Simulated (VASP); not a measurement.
# Pt4CS8O in VASP: single point with PBE+D3(BJ)

Aim: the single point of Pt4CS8O with PBE+D3(BJ).

Program: VASP 6.6.1. These are calculated values, not measurements. Logs are shortened: lines on timing, memory, paths and dates and some standing lists are left out, and cuts for length are marked.

### 1 The cell of the first run

The cell holds a slab with vacuum, 14 atoms: a = 7.140 Å, b = 7.140 Å, c = 15.900 Å, α = 90.00°, β = 90.00°, γ = 120.00°.

### 2 Single point, PBE+D3(BJ)

File INCAR:

```
SYSTEM = Pt4CS8O
PREC = Accurate
ENCUT = 520
EDIFF = 1E-6
ISMEAR = 0
SIGMA = 0.05
LREAL = .FALSE.
LASPH = .TRUE.
NELM = 120
ALGO = Normal
ISIF = 2
LWAVE = .FALSE.
LCHARG = .TRUE.
GGA = PE
IVDW = 12
LELF = .TRUE.
LVHAR = .TRUE.
NBANDS = 62
GGA_COMPAT = .FALSE.
NELMDL = -8
```

File KPOINTS:

```
Automatic mesh
0
G
  2 2 1
  0 0 0
```

File POSCAR:

```
Pt4CS8O
1.0
    7.1400000000      0.0000000000      0.0000000000
   -3.5700000000      6.1834210000      0.0000000000
    0.0000000000      0.0000000000     15.9000000000
Pt S C O
4 8 1 1
Direct
    0.0048001095      0.0616483982      0.1321781761
    0.0143300675      0.4831293227      0.1321525786
    0.4706974352     -0.0032194153      0.1504323270
    0.5050787331      0.5074325361      0.1458679245
    0.3082548201      0.1781001164      0.2207375472
    0.2171925766      0.3805184864      0.0462665409
    0.3242387227      0.6571082577      0.2217344025
    0.1312461811      0.8410287768      0.0795680503
    0.7668405568      0.1413841949      0.2527159119
    0.6570958422      0.3263908442      0.0688662264
    0.7820820455      0.5800091891      0.2857744654
    0.6567919363      0.8505359735      0.0723763522
    0.8406297548      0.4066197336      0.2387418239
    0.6540547795      0.5059804273      0.3645374214
```

Potentials or basis: VASP PAW PBE potentials, release 64 (Pt, S, C, O).

Launch:

```
> cat potpaw_PBE.64/Pt/POTCAR potpaw_PBE.64/S/POTCAR potpaw_PBE.64/C/POTCAR potpaw_PBE.64/O/POTCAR > POTCAR
> mpirun -np 1 vasp_std > vasp.out
```

OUTCAR:

```text
SYSTEM = Pt4CS8O
   PREC = Accurate
   ENCUT = 520
   EDIFF = 1E-6
   ISMEAR = 0
   LREAL = .FALSE.
   LASPH = .TRUE.
   NELM = 120
   ISIF = 2
   GGA = PE
   IVDW = 12
   NELMDL = -8
 IVDW          = 12

 ion  position               nearest neighbor table
   1  0.005  0.062  0.132-   8 2.33   5 2.36  12 2.37   6 2.43   9 2.80   2 2.98   4 3.40
   2  0.014  0.483  0.132-  13 2.01   6 2.36   7 2.39   8 2.41  10 2.43   9 2.91   1 2.98   4 3.43

   3  0.471  0.997  0.150-   8 2.38   7 2.39   5 2.40  12 2.40  10 2.42   9 2.45
   4  0.505  0.507  0.146-   5 2.37   7 2.38   6 2.39  10 2.40  12 2.43  11 2.85   1 3.40   2 3.43

   5  0.308  0.178  0.221-   1 2.36   4 2.37   3 2.40
   6  0.217  0.381  0.046-   2 2.36   4 2.39   1 2.43
   7  0.324  0.657  0.222-   4 2.38   2 2.39   3 2.39
   8  0.131  0.841  0.080-   1 2.33   3 2.38   2 2.41
   9  0.767  0.141  0.253-  13 1.71   3 2.45   1 2.80   2 2.91
  10  0.657  0.326  0.069-   4 2.40   3 2.42   2 2.43
  11  0.782  0.580  0.286-  14 1.48  13 1.67   4 2.85
  12  0.657  0.851  0.072-   1 2.37   3 2.40   4 2.43
  13  0.841  0.407  0.239-  11 1.67   9 1.71   2 2.01
  14  0.654  0.506  0.365-  11 1.48

  LATTYP: Found a hexagonal cell.
 ALAT       =     7.1400000000
 C/A-ratio  =     2.2268907563

  Lattice vectors:

 A1 = (   7.1400000000,   0.0000000000,   0.0000000000)
 A2 = (  -3.5700000000,   6.1834210000,   0.0000000000)
 A3 = (   0.0000000000,   0.0000000000,  15.9000000000)

Analysis of symmetry for initial positions (statically):
=====================================================================
 Subroutine PRICEL returns:
 Original cell was already a primitive cell.

 Routine SETGRP: Setting up the symmetry group for a
 hexagonal supercell.

 Subroutine GETGRP returns: Found  1 space group operations
 (whereof  1 operations were pure point group operations)
 out of a pool of 24 trial point group operations.

The static configuration has the point symmetry C_1 .

Analysis of symmetry for dynamics (positions and initial velocities):
=====================================================================
 Subroutine PRICEL returns:
 Original cell was already a primitive cell.

 Routine SETGRP: Setting up the symmetry group for a
 hexagonal supercell.

 Subroutine GETGRP returns: Found  1 space group operations
 (whereof  1 operations were pure point group operations)
 out of a pool of 24 trial point group operations.
[... 118 lines left out ...]
   EFERMI =   0.00;   METHOD = LEGACY
   ISMEAR =     0;   SIGMA  =   0.05  broadening in eV -4-tet -1-fermi 0-gaus
   EFERMI_NEDOS =   21; number of points for ismear=-14 and -15
   IALGO  =     38    algorithm
   IMIX   =      4    mixing-type and parameters
     AMIX     =   0.40;   BMIX     =  1.00
     AMIX_MAG =   1.60;   BMIX_MAG =  1.00
  volume/ion in A,a.u.               =      50.14       338.37
  Fermi-wavevector in a.u.,A,eV,Ry     =   0.849263  1.604874  9.813167  0.721247
  Thomas-Fermi vector in A             =   1.965056
   LORBIT       =      0    0 simple, 1 ext, 2 COOP (PROOUT), +10 PAW based schemes
   GGA     = PE    functional components
   LHFCALC =     F    Hartree Fock is set to
   AEXX    =    0.0000 exact exchange contribution
   IVDW    =    12    specifies the selected vdW correction
   LEPSILON=     F    determine dielectric tensor
   LRPA    =     F    only Hartree local field effects (RPA)
 non-spin polarized calculation
 Gauss-broadening in eV      SIGMA  =   0.05
  energy-cutoff  :      520.00
  volume of cell :      701.98
 maximum number of plane-waves:     18905
 NGX is ok and might be reduce to    54
   NGX = 27   NGY = 27   NGZ = 59

 number of electron      98.0000005 magnetization

 Free energy of the ion-electron system (eV)
  ---------------------------------------------------
  ext. energy  EPLUGINS =         0.00000000
  ---------------------------------------------------
  free energy    TOTEN  =       -72.85480311 eV

  energy without entropy =      -72.85456935  energy(sigma->0) =      -72.85468623

 E-fermi :  -1.5982     XC(G=0):  -4.3891

 val. band max:       -1.6994579174   @ k =   0.5000   0.0000   0.0000
 cond. band min:      -1.4969732016   @ k =   0.5000   0.5000   0.0000
 fundamental gap:      0.2024847158
 Fermi energy:        -1.5982153842

 k-point     1 :       0.0000    0.0000    0.0000
  band No.  band energies     occupation
      1     -22.7512      2.00000
      2     -17.6492      2.00000
      3     -16.0676      2.00000
      4     -15.2074      2.00000
      5     -15.0071      2.00000
      6     -14.8745      2.00000
[... 245 lines left out ...]
     60       3.6486      0.00000
     61       3.8802      0.00000
 [bands above 61 left out]

------------------------ aborting loop because EDIFF is reached ----------------------------------------

 Edisp (eV)   -3.46328

 E8    (eV) :    -1.4576

  FORCE on cell =-STRESS in cart. coord.  units (eV):
  Direction    XX          YY          ZZ          XY          YZ          ZX
  --------------------------------------------------------------------------------------
  -------------------------------------------------------------------------------------
  Total      -3.65984    -5.02695    -0.64902     3.66278     0.02106     0.11498
  in kB      -8.35312   -11.47338    -1.48131     8.35982     0.04806     0.26243
  external pressure =       -7.10 kB  Pullay stress =        0.00 kB

 VOLUME and BASIS-vectors are now :
 -----------------------------------------------------------------------------
  energy-cutoff  :      520.00
  volume of cell :      701.98
      direct lattice vectors                 reciprocal lattice vectors
     7.140000000  0.000000000  0.000000000     0.140056022  0.080861387  0.000000000
    -3.570000000  6.183421000  0.000000000     0.000000000  0.161722774  0.000000000
     0.000000000  0.000000000 15.900000000     0.000000000  0.000000000  0.062893082

 POSITION                                       TOTAL-FORCE (eV/Angst)
 -----------------------------------------------------------------------------------
     -0.18581      0.38120      2.10163         0.016109      0.015038     -0.005330
     -1.62246      2.98739      2.10123         0.047097      0.001888     -0.037621
     -0.19773      6.16351      2.39187        -0.011073     -0.004993     -0.002213
      1.79473      3.13767      2.31930        -0.019908     -0.020100     -0.020144
      1.56512      1.10127      3.50973         0.003076      0.003410     -0.036772
      0.19230      2.35291      0.73564        -0.017163     -0.005950      0.035588
     -0.03081      4.06318      3.52558         0.000005      0.002089     -0.036241
     -2.06538      5.20044      1.26513         0.005099      0.008210      0.025631
      4.97050      0.87424      4.01818        -0.043278      0.104610     -0.022544
      3.52645      2.01821      1.09497         0.000831      0.000910      0.035336
      3.51343      3.58644      4.54381        -0.007187     -0.099142      0.097535
      1.65308      5.25922      1.15078        -0.002318      0.002072      0.029410
      4.55046      2.51430      3.79600        -0.044048     -0.044985      0.075383
      2.86360      3.12869      5.79615         0.072758      0.036941     -0.138016
 -----------------------------------------------------------------------------------
    total drift:                                0.000299     -0.000037      0.000561

  FREE ENERGIE OF THE ION-ELECTRON SYSTEM (eV)
  ---------------------------------------------------
  free  energy   TOTEN  =       -76.3180843353 eV

  energy  without entropy=      -76.3178505772  energy(sigma->0) =      -76.31796746
```

OSZICAR:

```text
N       E                     dE             d eps       ncg     rms          rms(c)
DAV:   1     0.773001021819E+03    0.77300E+03   -0.37792E+04   496   0.126E+03
DAV:   2     0.205446068649E+02   -0.75246E+03   -0.71753E+03   682   0.255E+02
DAV:   3    -0.770881637151E+02   -0.97633E+02   -0.95687E+02   584   0.977E+01
[... 21 lines left out ...]
DAV:  25    -0.728547977962E+02   -0.63146E-05   -0.16214E-06   424   0.337E-03    0.125E-03
DAV:  26    -0.728547991328E+02   -0.13367E-05   -0.31478E-07   328   0.152E-03    0.878E-04
DAV:  27    -0.728548010470E+02   -0.19141E-05   -0.29244E-07   344   0.149E-03    0.439E-04
DAV:  28    -0.728548021948E+02   -0.11478E-05   -0.13100E-07   320   0.882E-04    0.447E-04
DAV:  29    -0.728548031092E+02   -0.91448E-06   -0.79090E-08   328   0.607E-04
   1 F= -.76318084E+02 E0= -.76317967E+02  d E =-.233758E-03
```

stdout:

```text
POSCAR found type information on POSCAR PtS C O
 POSCAR found :  4 types and      14 ions
 scaLAPACK will be used
 LDA part: xc-table for (Slater+PW92), standard interpolation
 POSCAR, INCAR and KPOINTS ok, starting setup
 FFT: planning ... GRIDC
 FFT: planning ... GRID_SOFT
 FFT: planning ... GRID
 WAVECAR not read
 entering main loop
```

Wall time 10 min (1 thread of Intel Xeon 8259CL, shared host); peak memory 0.79 GiB.

Results:

```
Free energy                : -76.3181 eV
Largest force              : 0.160 eV/Å
Band gap on the k mesh     : zero (bands 49 and 50 overlap by 0.20 eV)
Dispersion energy per atom : -0.247 eV
```

Forces in eV/Å, atoms in the order of the input:
```
Pt   0.016  0.015 -0.005
Pt   0.047  0.002 -0.038
Pt  -0.011 -0.005 -0.002
Pt  -0.020 -0.020 -0.020
S    0.003  0.003 -0.037
S   -0.017 -0.006  0.036
S    0.000  0.002 -0.036
S    0.005  0.008  0.026
S   -0.043  0.105 -0.023
S    0.001  0.001  0.035
S   -0.007 -0.099  0.098
S   -0.002  0.002  0.029
C   -0.044 -0.045  0.075
O    0.073  0.037 -0.138
```

Levels at points of the mesh, in eV from the Fermi level:
| k point | band 45 | band 46 | band 47 | band 48 | band 49 | band 50 | band 51 | band 52 | band 53 | band 54 |
| --- | --- | --- | --- | --- | --- | --- | --- | --- | --- | --- |
| (0.00, 0.00, 0.00) | -1.59 | -1.43 | -1.19 | -1.03 | -0.58 | 0.55 | 0.81 | 1.38 | 1.54 | 1.98 |
| (0.50, 0.00, 0.00) | -1.16 | -0.98 | -0.83 | -0.79 | -0.58 | -0.10 | 0.47 | 0.94 | 1.16 | 1.76 |
| (0.00, 0.50, 0.00) | -1.07 | -0.98 | -0.93 | -0.74 | -0.19 | 0.43 | 0.51 | 1.00 | 1.18 | 1.41 |
| (0.50, 0.50, 0.00) | -1.19 | -1.09 | -0.94 | -0.77 | 0.10 | 0.24 | 0.77 | 0.90 | 1.03 | 1.35 |

Caveat: the k points lie up to 0.51 Å⁻¹ apart; there is no dipole correction, which matters where the two faces differ; spin-orbit coupling is left out, which moves the levels of the heavy elements.

The gap in the log of VASP goes by the Fermi energy; the results here count the filled bands.